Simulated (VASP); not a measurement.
# TiB2 (AlB2 type) (P6/mmm) in VASP: a series of runs

The runs below take TiB2 (AlB2 type) through single point, with r2SCAN.

Everything below comes from runs of VASP 6.6.1. Logs are shortened: lines on timing, memory, paths and dates and some standing lists are left out, and cuts for length are marked.

### Step 1. The cell of the first run

Symmetry: P6/mmm, No. 191, hexagonal system. The conventional cell has a = 2.914 Å, b = 2.914 Å, c = 3.055 Å, α = 90.00°, β = 90.00°, γ = 120.00°. Within 3.1 Å of Ti (site symmetry 6/mmm) lie 12 B at 2.27 Å and 8 Ti at 2.91 to 3.06 Å. Within 2.3 Å of B (site symmetry -6m2) lie 3 B at 1.68 Å and 6 Ti at 2.27 Å.

### Step 2. Single point, r2SCAN

POSCAR

```
TiB2
1.0
    2.9141922406      0.0000000000      0.0000000000
   -1.4570961203      2.5237645118      0.0000000000
    0.0000000000      0.0000000000      3.0553960168
Ti B
1 2
Direct
    0.0000000000      0.0000000000      0.0000000000
    0.3333333333      0.6666666667      0.5000000000
    0.6666666667      0.3333333333      0.5000000000
```

INCAR.step1

```
SYSTEM = TiB2
PREC = Accurate
ENCUT = 520
ISMEAR = -1
SIGMA = 0.08
LREAL = .FALSE.
LASPH = .TRUE.
NELM = 80
NBANDS = 16
GGA = PE
ALGO = Normal
EDIFF = 1E-4
LWAVE = .TRUE.
LCHARG = .FALSE.
```

INCAR.step2

```
SYSTEM = TiB2
PREC = Accurate
ENCUT = 520
EDIFF = 1E-6
ISMEAR = -1
SIGMA = 0.08
LREAL = .FALSE.
LASPH = .TRUE.
NELM = 80
ALGO = Normal
ISIF = 2
LWAVE = .FALSE.
LCHARG = .FALSE.
METAGGA = R2SCAN
LMIXTAU = .TRUE.
NBANDS = 16
ISTART = 1
```

KPOINTS

```
regular mesh
0
G
  12 12 10
  0 0 0
```

Potentials or basis: VASP PAW PBE potentials, release 64 (Ti_sv, B).

Command:

```console
> cat potpaw_PBE.64/Ti_sv/POTCAR potpaw_PBE.64/B/POTCAR > POTCAR
> cp INCAR.step1 INCAR
> mpirun -np 1 vasp_std > vasp.out
> cp INCAR.step2 INCAR
> mpirun -np 1 vasp_std > vasp.out
```

OUTCAR:

```text
SYSTEM = TiB2
   PREC = Accurate
   ENCUT = 520
   EDIFF = 1E-6
   ISMEAR = -1
   LREAL = .FALSE.
   LASPH = .TRUE.
   NELM = 80
   ISIF = 2
   METAGGA = R2SCAN
   ISTART = 1

 ion  position               nearest neighbor table
   1  0.000  0.000  0.000-   2 2.27   3 2.27   2 2.27   3 2.27   2 2.27   2 2.27   3 2.27   3 2.27
                             3 2.27   3 2.27   2 2.27   2 2.27
   2  0.333  0.667  0.500-   3 1.68   3 1.68   3 1.68   1 2.27   1 2.27   1 2.27   1 2.27   1 2.27
                             1 2.27
   3  0.667  0.333  0.500-   2 1.68   2 1.68   2 1.68   1 2.27   1 2.27   1 2.27   1 2.27   1 2.27
                             1 2.27

  LATTYP: Found a hexagonal cell.
 ALAT       =     2.9141922406
 C/A-ratio  =     1.0484538303

  Lattice vectors:

 A1 = (   2.9141922406,   0.0000000000,   0.0000000000)
 A2 = (  -1.4570961203,   2.5237645118,   0.0000000000)
 A3 = (   0.0000000000,   0.0000000000,   3.0553960168)

Analysis of symmetry for initial positions (statically):
=====================================================================
 Subroutine PRICEL returns:
 Original cell was already a primitive cell.

 Routine SETGRP: Setting up the symmetry group for a
 hexagonal supercell.

 Subroutine GETGRP returns: Found 24 space group operations
 (whereof 24 operations were pure point group operations)
 out of a pool of 24 trial point group operations.

The static configuration has the point symmetry D_6h.

Analysis of symmetry for dynamics (positions and initial velocities):
=====================================================================
 Subroutine PRICEL returns:
 Original cell was already a primitive cell.

 Routine SETGRP: Setting up the symmetry group for a
 hexagonal supercell.

 Subroutine GETGRP returns: Found 24 space group operations
 (whereof 24 operations were pure point group operations)
 out of a pool of 24 trial point group operations.

The dynamic configuration has the point symmetry D_6h.

 Subroutine INISYM returns: Found 24 space group operations
 (whereof 24 operations are pure point group operations),
 and found     1 'primitive' translations

----------------------------------------------------------------------------------------

                                     Primitive cell

[... 90 lines left out ...]
   ENCUT  =  520.0 eV  38.22 Ry    6.18 a.u.   5.42  5.42  5.68*2*pi/ulx,y,z
   NELM   =     80;   NELMIN=  2; NELMDL=  0     # of ELM steps
   EDIFF  = 0.1E-05   stopping-criterion for ELM
   LREAL  =      F    real-space projection
   EDIFFG = 0.1E-04   stopping-criterion for IOM
   NSW    =      0    number of steps for IOM
   IBRION =     -1    ionic relax: 0-MD 1-quasi-New 2-CG
   NFREE  =      0    steps in history (QN), initial steepest desc. (CG)
   ISIF   =      2    stress and relaxation
   ISYM   =      2    0-nonsym 1-usesym 2-fastsym
   POTIM  = 0.5000    time-step for ionic-motion
   TEBEG  =    0.0;   TEEND  =   0.0 temperature during run
   PSTRESS=    0.0 pullay stress
   NELECT =      18.0000    total number of electrons
   NUPDOWN=      -1.0000    fix difference up-down
   EMIN   =  10.00;   EMAX   =-10.00  energy-range for DOS
   EFERMI =   0.00;   METHOD = LEGACY
   ISMEAR =    -1;   SIGMA  =   0.08  broadening in eV -4-tet -1-fermi 0-gaus
   EFERMI_NEDOS =   21; number of points for ismear=-14 and -15
   IALGO  =     38    algorithm
   IMIX   =      4    mixing-type and parameters
     AMIX     =   0.40;   BMIX     =  1.00
     AMIX_MAG =   1.60;   BMIX_MAG =  1.00
  volume/ion in A,a.u.               =       7.49        50.55
  Fermi-wavevector in a.u.,A,eV,Ry     =   1.520387  2.873115 31.450910  2.311577
  Thomas-Fermi vector in A             =   2.629244
   LORBIT       =      0    0 simple, 1 ext, 2 COOP (PROOUT), +10 PAW based schemes
   METAGGA = R2SCAN    functional components
   LHFCALC =     F    Hartree Fock is set to
   AEXX    =    0.0000 exact exchange contribution
   IVDW    =     0    specifies the selected vdW correction
   LEPSILON=     F    determine dielectric tensor
   LRPA    =     F    only Hartree local field effects (RPA)
 non-spin polarized calculation
  energy-cutoff  :      520.00
  volume of cell :       22.47
 maximum number of plane-waves:       629
 NGX is ok and might be reduce to    24
   NGX = 11   NGY = 11   NGZ = 11

 number of electron      17.9999998 magnetization

 Free energy of the ion-electron system (eV)
  ---------------------------------------------------
  ext. energy  EPLUGINS =         0.00000000
  ---------------------------------------------------
  free energy    TOTEN  =       -30.58990937 eV

  energy without entropy =      -30.58331834  energy(sigma->0) =      -30.58661386

 E-fermi :  11.6653     XC(G=0): -14.4903

 val. band max:       11.6472267567   @ k =   0.0833   0.0000   0.3000
 cond. band min:      11.6659235252   @ k =   0.3333   0.1667   0.0000
 fundamental gap:      0.0186967685
 Fermi energy:        11.6652699501

 k-point     1 :       0.0000    0.0000    0.0000
  band No.  band energies     occupation
      1     -47.3586      2.00000
      2     -22.6915      2.00000
      3     -22.2881      2.00000
      4     -22.2881      2.00000
      5      -3.5487      2.00000
      6       8.4458      2.00000
[... 433 lines left out ...]
      3     -22.6362      2.00000
      4     -22.3952      2.00000
      5      -1.1552      2.00000
      6       4.0624      2.00000
[... 8 lines left out ...]
     15      21.0556      0.00000
     16      23.0007      0.00000

 [... further k-points ...]

------------------------ aborting loop because EDIFF is reached ----------------------------------------

  FORCE on cell =-STRESS in cart. coord.  units (eV):
  Direction    XX          YY          ZZ          XY          YZ          ZX
  --------------------------------------------------------------------------------------
  -------------------------------------------------------------------------------------
  Total        6.0689425      6.0689425      6.0936728      0.0000000      0.0000000      0.0000000
  in kB      432.7021645    432.7021644    434.4653810      0.0000000      0.0000000      0.0000000
  external PRESSURE =     433.2899033 kB  Pullay stress =       0.0000000 kB

 VOLUME and BASIS-vectors are now :
 -----------------------------------------------------------------------------
  energy-cutoff  :      520.00
  volume of cell :       22.47
      direct lattice vectors                 reciprocal lattice vectors
     2.914192241  0.000000000  0.000000000     0.343148261  0.198116741  0.000000000
    -1.457096120  2.523764512  0.000000000     0.000000000  0.396233482  0.000000000
     0.000000000  0.000000000  3.055396017     0.000000000  0.000000000  0.327289816

 POSITION                                       TOTAL-FORCE (eV/Angst)
 -----------------------------------------------------------------------------------
      0.00000      0.00000      0.00000         0.000000      0.000000     -0.000000
     -0.00000      1.68251      1.52770         0.000000      0.000000      0.000000
      1.45710      0.84125      1.52770        -0.000000      0.000000     -0.000000
 -----------------------------------------------------------------------------------
    total drift:                               -0.000000      0.000000      0.000000

  FREE ENERGIE OF THE ION-ELECTRON SYSTEM (eV)
  ---------------------------------------------------
  free  energy   TOTEN  =       -30.5899093714 eV

  energy  without entropy=      -30.5833183411  energy(sigma->0) =      -30.58661386
```

OSZICAR.step1:

```text
N       E                     dE             d eps       ncg     rms          rms(c)
DAV:   1     0.122399461869E+03    0.12240E+03   -0.90390E+03  3656   0.132E+03
DAV:   2    -0.226627784684E+02   -0.14506E+03   -0.14007E+03  3992   0.346E+02
DAV:   3    -0.291884924982E+02   -0.65257E+01   -0.64757E+01  5208   0.722E+01
DAV:   4    -0.293279930808E+02   -0.13950E+00   -0.13941E+00  4520   0.922E+00
DAV:   5    -0.293319617239E+02   -0.39686E-02   -0.39686E-02  5160   0.123E+00    0.204E+01
DAV:   6    -0.240041825203E+02    0.53278E+01   -0.18222E+01  5192   0.514E+01    0.483E+00
DAV:   7    -0.240264874133E+02   -0.22305E-01   -0.87370E-01  3888   0.997E+00    0.423E+00
DAV:   8    -0.240388261387E+02   -0.12339E-01   -0.82368E-02  5592   0.242E+00    0.812E-01
DAV:   9    -0.240409652226E+02   -0.21391E-02   -0.10437E-02  4496   0.124E+00    0.167E-01
DAV:  10    -0.240410670876E+02   -0.10187E-03   -0.33676E-03  4792   0.759E-01    0.204E-01
DAV:  11    -0.240408436852E+02    0.22340E-03   -0.61151E-04  4312   0.299E-01    0.664E-02
DAV:  12    -0.240408392685E+02    0.44167E-05   -0.35995E-05  1992   0.560E-02
   1 F= -.24040839E+02 E0= -.24037275E+02  d E =-.712803E-02
```

Wall time 2.5 min (1 thread of Intel Xeon 8259CL, shared host); peak memory 0.17 GiB.

What came out:

```
Free energy            : -30.5899 eV
Pressure               : 43.3 GPa
Band gap on the k mesh : zero (bands 9 and 10 overlap by 0.67 eV)
```

Levels at points of the mesh, in eV from the Fermi level:
| k point | band 6 | band 7 | band 8 | band 9 | band 10 | band 11 | band 12 | band 13 |
| --- | --- | --- | --- | --- | --- | --- | --- | --- |
| (0.00, 0.00, 0.00) | -3.22 | -3.22 | -2.51 | -2.43 | 2.41 | 2.41 | 4.67 | 4.67 |
| (0.50, 0.00, 0.00) | -10.26 | -3.79 | -3.78 | -2.79 | 1.70 | 3.39 | 3.96 | 4.05 |
| (0.00, 0.00, 0.50) | -8.69 | -0.71 | -0.71 | -0.38 | -0.38 | 0.54 | 0.54 | 2.38 |
| (0.50, 0.00, 0.50) | -8.39 | -5.57 | -4.61 | -3.53 | 3.32 | 3.65 | 5.78 | 5.81 |

Caveat: the cell stands under pressure; the PAW data sets were made with another functional, which shifts forces and pressure a little.

### Step 3. Single point, r2SCAN (7.49 Å³/atom)

POSCAR is that of step 2.

INCAR.step1

```
ALGO     = Normal         # electronic algorithm
EDIFF    = 1E-4           # SCF threshold, eV
ENCUT    = 520            # plane-wave cutoff, eV
GGA      = PE             # functional
ISMEAR   = -1             # smearing method
LASPH    = T              # aspherical terms in the spheres
LCHARG   = F              # write CHGCAR
LREAL    = F              # projectors in reciprocal space
LWAVE    = T              # write WAVECAR
NBANDS   = 16             # bands
NELM     = 60             # most SCF steps
PREC     = Accurate       # precision mode
SIGMA    = 0.08           # smearing width, eV
```

INCAR.step2

```
ALGO     = Normal         # electronic algorithm
EDIFF    = 1E-6           # SCF threshold, eV
ENCUT    = 520            # plane-wave cutoff, eV
ISIF     = 2              # what is computed and relaxed
ISMEAR   = -1             # smearing method
ISTART   = 1            
LASPH    = T              # aspherical terms in the spheres
LCHARG   = T              # write CHGCAR
LELF     = T              # ELF
LMIXTAU  = T            
LREAL    = F              # projectors in reciprocal space
LVHAR    = T            
LWAVE    = F              # write WAVECAR
METAGGA  = R2SCAN         # meta-GGA
NBANDS   = 16             # bands
NELM     = 60             # most SCF steps
PREC     = Accurate       # precision mode
SIGMA    = 0.08           # smearing width, eV
```

KPOINTS

```
k-points
0
Gamma
  12 12 10
```

Potentials or basis: VASP PAW PBE potentials, release 64 (Ti_sv, B).

Command:

```console
> cat potpaw_PBE.64/Ti_sv/POTCAR potpaw_PBE.64/B/POTCAR > POTCAR
> cp INCAR.step1 INCAR
> mpirun -np 1 vasp_std > vasp.out
> cp INCAR.step2 INCAR
> mpirun -np 1 vasp_std > vasp.out
```

Run time: 3.1 min. Hardware: 1 thread of Intel Xeon 8259CL, shared host; peak memory 0.17 GiB.

Results (log left out):

| Quantity | Value |
| --- | --- |
| Free energy | -30.5899 eV |
| Pressure | 43.3 GPa |
| Band gap on the k mesh | zero (bands 9 and 10 overlap by 0.67 eV) |

Stress tensor (GPa, compression positive):
```
43.27  0.00  0.00
 0.00 43.27  0.00
 0.00  0.00 43.45
```

Levels at points of the mesh, in eV from the Fermi level:
```csv
k point,band 7,band 8,band 9,band 10,band 11,band 12
"(0.00, 0.00, 0.00)",-3.22,-2.51,-2.43,2.41,2.41,4.67
"(0.50, 0.00, 0.00)",-3.79,-3.78,-2.79,1.70,3.39,3.96
"(0.00, 0.00, 0.50)",-0.71,-0.71,-0.38,-0.38,0.54,0.54
"(0.50, 0.00, 0.50)",-5.57,-4.61,-3.53,3.32,3.65,5.78
```

Caveat: the cell stands under pressure; the PAW data sets were made with another functional, which shifts forces and pressure a little.

### Step 4. Single point, r2SCAN

This run uses another cell than the first one, of 8.00 Å³/atom.

POSCAR

```
TiB2
1.0
    2.9710175922      0.0000000000      0.0000000000
   -1.4855087961      2.5729767100      0.0000000000
    0.0000000000      0.0000000000      3.1400649973
Ti B
1 2
Direct
    0.0000000000      0.0000000000      0.0000000000
    0.3333333333      0.6666666667      0.5000000000
    0.6666666667      0.3333333333      0.5000000000
```

INCAR.step1

```
  ALGO = Normal
  EDIFF = 1E-4
  ENCUT = 520
  GGA = PE
  ISMEAR = -1
  LASPH = True
  LCHARG = False
  LREAL = False
  LWAVE = True
  NBANDS = 16
  NELM = 100
  PREC = Accurate
  SIGMA = 0.08
```

INCAR.step2

```
  ALGO = Normal
  EDIFF = 1E-6
  ENCUT = 520
  ISIF = 2
  ISMEAR = -1
  ISTART = 1
  LASPH = True
  LCHARG = False
  LMIXTAU = True
  LREAL = False
  LWAVE = False
  METAGGA = R2SCAN
  NBANDS = 16
  NELM = 100
  PREC = Accurate
  SIGMA = 0.08
```

KPOINTS is that of step 3.

Command:

```console
> cat potpaw_PBE.64/Ti_sv/POTCAR potpaw_PBE.64/B/POTCAR > POTCAR
> cp INCAR.step1 INCAR
> mpirun -np 1 vasp_std > vasp.out
> cp INCAR.step2 INCAR
> mpirun -np 1 vasp_std > vasp.out
```

Run time: 2.4 min. Hardware: 1 thread of Intel Xeon 8259CL, shared host; peak memory 0.17 GiB.

Results (log left out):

| Property | Result |
| --- | --- |
| Free energy | -30.8841 eV |
| Pressure | 19.0 GPa |
| Band gap on the k mesh | zero (bands 9 and 10 overlap by 0.61 eV) |

Stress tensor (GPa, compression positive):
```
18.91  0.00  0.00
 0.00 18.91  0.00
 0.00  0.00 19.10
```

Levels at points of the mesh, in eV from the Fermi level:
| k point | band 6 | band 7 | band 8 | band 9 | band 10 | band 11 | band 12 | band 13 |
| --- | --- | --- | --- | --- | --- | --- | --- | --- |
| (0.00, 0.00, 0.00) | -3.00 | -3.00 | -2.53 | -2.35 | 2.19 | 2.19 | 4.24 | 4.24 |
| (0.50, 0.00, 0.00) | -10.17 | -3.68 | -3.62 | -2.58 | 1.54 | 3.12 | 3.69 | 3.70 |
| (0.00, 0.00, 0.50) | -8.42 | -0.68 | -0.68 | -0.30 | -0.30 | 0.50 | 0.50 | 2.05 |
| (0.50, 0.00, 0.50) | -8.29 | -5.27 | -4.35 | -3.55 | 2.96 | 3.34 | 5.19 | 5.26 |

Caveat: the cell stands under pressure; the PAW data sets were made with another functional, which shifts forces and pressure a little.

(Part 1 of 2 ends here.)

The gap in the log of VASP goes by the Fermi energy; the results here count the filled bands.